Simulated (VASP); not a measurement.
# TiC: electric field gradients with PBEsol

Crystal: TiC.

```xyz
2
Lattice="0.0000 2.1207 2.1640 2.1207 0.0000 2.1640 2.1207 2.1207 0.0000" Properties=species:S:1:pos:R:3 pbc="T T T"
Ti    0.0000    0.0000    0.0000
C     2.1207    2.1207    2.1640
```

This cell differs from its parent crystal: equal xx and yy strain of -2 %.

```json
{
  "Program": "VASP 6.6.1",
  "Task": "electric field gradients",
  "Functional": "PBEsol",
  "Potentials or basis": "VASP PAW PBE potentials, release 64 (Ti_sv, C)",
  "Cutoff": "520 eV",
  "k mesh": "14 × 14 × 14",
  "Occupations": "fermi-dirac, width 0.03 eV",
  "Spin": "no spin polarisation",
  "Dipole correction": "no",
  "Further INCAR settings": "ALGO = Normal; EDIFF = 1e-08; NBANDS = 15"
}
```

```
Pressure                                : 4.9 GPa
Band gap on the k mesh                  : zero (bands 8 and 9 overlap by 1.20 eV)
Largest electric field gradient by atom : Ti +16.3; C +2.4 V/Å²
```

Stress tensor (GPa, compression positive):
```
 7.95  0.00  0.00
 0.00  7.95  0.00
 0.00  0.00 -1.09
```

Levels at points of the mesh, in eV from the Fermi level:
```tsv
k point	band 5	band 6	band 7	band 8	band 9	band 10	band 11	band 12
(0.00, 0.00, 0.00)	-12.56	0.57	0.74	0.74	1.71	1.73	1.79	1.79
(0.50, 0.00, 0.00)	-8.82	-6.07	-3.06	-3.02	3.05	3.14	4.37	8.40
(0.50, 0.50, 0.00)	-10.25	-3.61	-1.78	0.12	0.12	2.90	3.73	3.73
(0.50, 0.00, 0.50)	-10.22	-3.38	-1.81	-0.04	-0.02	2.90	3.68	3.82
```

Electric field gradients, principal values (V/Å²):
| atom | least | middle | greatest (by size) |
| --- | --- | --- | --- |
| 1 Ti | -8.148 | -8.151 | 16.300 |
| 2 C | -1.204 | -1.204 | 2.409 |

Wall time 62 s on 1 thread of Intel(R) Xeon(R) Platinum 8259CL CPU @ 2.50GHz (Skylake/Cascade Lake), with other jobs on the host, peak memory 0.19 GiB.

Caveat: the cell differs from its parent crystal (equal xx and yy strain of -2 %); the stress differs along the axes, from -1 to 8 GPa; without QUAD_EFG the Cq values of the log hold for a quadrupole moment of 1 mb, not for the nuclei; the PAW data sets were made with another functional, which shifts forces and pressure a little.
